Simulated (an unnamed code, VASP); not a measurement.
WSO in VASP and in the unnamed code

File INCAR:

```
SYSTEM = WSO
ALGO = Normal
DIPOL = 0.5 0.5 0.298
EDIFF = 1E-6
ENCUT = 520
GGA = PE
IDIPOL = 3
ISIF = 2
ISMEAR = -1
LASPH = .True.
LCHARG = .False.
LDIPOL = .True.
LREAL = .False.
LWAVE = .False.
NBANDS = 20
NELM = 80
PREC = Accurate
SIGMA = 0.02
```

The input KPOINTS:

```
k-points
0
Gamma
  12 12 1
  0 0 0
```

File POSCAR:

```
WSO
1.0
    2.9920703912      0.0000000000      0.0000000000
   -1.4960351956      2.5912089687      0.0000000000
    0.0000000000      0.0000000000     30.2124244000
W O S
1 1 1
Direct
    0.3333333333      0.6666666667      0.3030705986
    0.6666666667      0.3333333333      0.3412662347
    0.6666666667      0.3333333333      0.2493352415
```

Input for the unnamed code:

```yaml
crystal:
  lattice:
    - [2.9920703912, 0.0, 0.0]
    - [-1.4960351956, 2.5912089687, 0.0]
    - [0.0, 0.0, 30.2124244]
  atoms:
    - { symbol: W, position: [0.3333333333, 0.6666666667, 0.3030705986] }
    - { symbol: O, position: [0.6666666667, 0.3333333333, 0.3412662347] }
    - { symbol: S, position: [0.6666666667, 0.3333333333, 0.2493352415] }
  periodic: [true, true, false]
kpoints:
  mp_grid: { grid: [12, 12, 1] }
  band_path:
    path:
      - [0, 0, 0]
      - [0.5, 0, 0]
      - [0.3333333333333, 0.3333333333333, 0]
      - [0, 0, 0]
    npoints: 10
hamiltonian:
  xc: pbe
scf:
  occupations: { method: fermi_dirac, width: 0.02 }
  n_extra_bands: 4
output:
  forces: true
  stress: true
  eigenvalues: true
```

Alike in both runs: task single point; functional PBE; k mesh 12 × 12 × 1; occupations fermi-dirac, width 0.02 eV; no spin polarisation.

|  | VASP | unnamed code |
| --- | --- | --- |
| version | VASP 6.6.1 | unnamed code |
| potentials or method | VASP PAW PBE potentials, release 64 (W_sv, O, S) | plane waves, PAW |
| plane-wave cutoff (eV) | 520 | 420 |
| valence electrons in the cell | 26 | 26 |

```tsv
	VASP	unnamed code	unnamed code less VASP
gap on the k mesh at the Fermi level (eV)	1.54	1.55	+0.003
rms of the force components (eV/Å)	0.219	0.174	-0.0459
```

Atom by atom the forces differ by 0.070 eV/Å (rms over components). With one functional, cell and mesh, what is left measures potentials, basis and numerics.

Neither program's run includes spin-orbit coupling.

Time and hardware:

|  | VASP | unnamed code |
| --- | --- | --- |
| wall time | not given | 5.5 s |
| run on | 1 core | 2 threads |
| processor | Intel Xeon 8259CL | AMD EPYC 7R13 (Zen 3) |
| launch command | `mpirun -np 1 vasp_std > vasp.out` | `dft run input.yaml --threads 2 --pin off --max-ram 20275MiB --backend cpu --events-out ev --progress --plain --runs-dir out` |

Each time is that of a single run on a shared host, so it is rough. A time includes anything else that the run computed. The unnamed code was a development build.
